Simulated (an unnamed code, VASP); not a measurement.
## GaSe5 in VASP and in the unnamed code

```
Ga Se
1.0
     4.73060    0.00000    0.00000
    -2.36530    4.09682    0.00000
     0.00000    0.00000   12.50737
Ga Se
1 5
Direct
  0.00000 0.00000 0.00000
  0.33333 0.66667 0.50000
  0.66667 0.33333 0.50000
  0.00000 0.00000 0.50000
  0.00000 0.00000 0.82422
  0.00000 0.00000 0.17578
```

Alike in both runs: functional PBE; k mesh 3 × 3 × 4; occupations gaussian, width 0.1 eV; no spin polarisation.

The unnamed code relaxed the structure, and its values are those at the end. VASP's run is a single point on that final structure, the one shown.

|  | VASP | unnamed code |
| --- | --- | --- |
| version | VASP 6.6.1 | unnamed code |
| potentials or method | VASP PAW PBE potentials, release 64 (Ga_d, Se) | scalar-relativistic, plane waves, PAW |
| plane-wave cutoff (eV) | 520 | 420 |
| valence electrons in the cell | 43 | 93 |

VASP gave:

```
gap on the k mesh at the Fermi level (eV) : none
pressure (GPa)                            : 0.0
rms of the force components (eV/Å)        : 0.009
```

Q: Estimate the unnamed code's values.

A: gap on the k mesh at the Fermi level (eV): none; pressure (GPa): 0.0; rms of the force components (eV/Å): 0.002.

A gap of «none» marks a metal or a gap that the smearing closes. VASP's potentials hold 43 valence electrons a cell and the unnamed code's 93, so a difference there can come from the potentials and not from the codes.

The k mesh is coarse, so the values compare programs but aren't converged.

Run times:

- unnamed code: 173 s of wall time on 1 thread of an Arm Neoverse V2, started by `dft run input.yaml --threads 1 --pin off --max-ram 2560MiB --backend cpu --events-out ev --progress --plain --runs-dir out`.

Each run was timed once on a shared host, so it is rough. The unnamed code's time covers its whole relaxation, of 28 steps. The unnamed code was a development build.
